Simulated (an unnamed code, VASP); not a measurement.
## One calculation of Ba2SbHO6, two programs

```
Sb Ba O H
1.0
     0.00000    4.00425    4.00425
     4.00425    0.00000    4.00425
     4.00425    4.00425    0.00000
Sb Ba O H
1 2 6 1
Direct
  0.00000 0.00000 0.00000
  0.25000 0.25000 0.25000
  0.75000 0.75000 0.75000
  0.76500 0.23500 0.23500
  0.23500 0.76500 0.23500
  0.23500 0.76500 0.76500
  0.76500 0.23500 0.76500
  0.23500 0.23500 0.76500
  0.76500 0.76500 0.23500
  0.50000 0.50000 0.50000
```

Alike in both runs: task single point; functional r2SCAN; k mesh 7 × 7 × 7; no spin polarisation.

```csv
,VASP,unnamed code
version,VASP 6.6.1,unnamed code
potentials or method,"VASP PAW PBE potentials, release 64 (Sb_d_GW, Ba_sv, O, H)",PAW plane waves
plane-wave cutoff (eV),770,500
occupations,"fermi-dirac, width 0.1 eV",fermi-dirac
valence electrons in the cell,72,72
```

|  | VASP | unnamed code | unnamed code less VASP |
| --- | --- | --- | --- |
| pressure (GPa) | 16.9 | 15.1 | -1.79 |
| rms of the force components (eV/Å) | 1.280 | 1.237 | -0.0436 |

VASP's potentials were made for PBE, not for r2SCAN. Atom by atom the forces differ by 0.044 eV/Å (rms over components).

Neither program's run includes spin-orbit coupling.
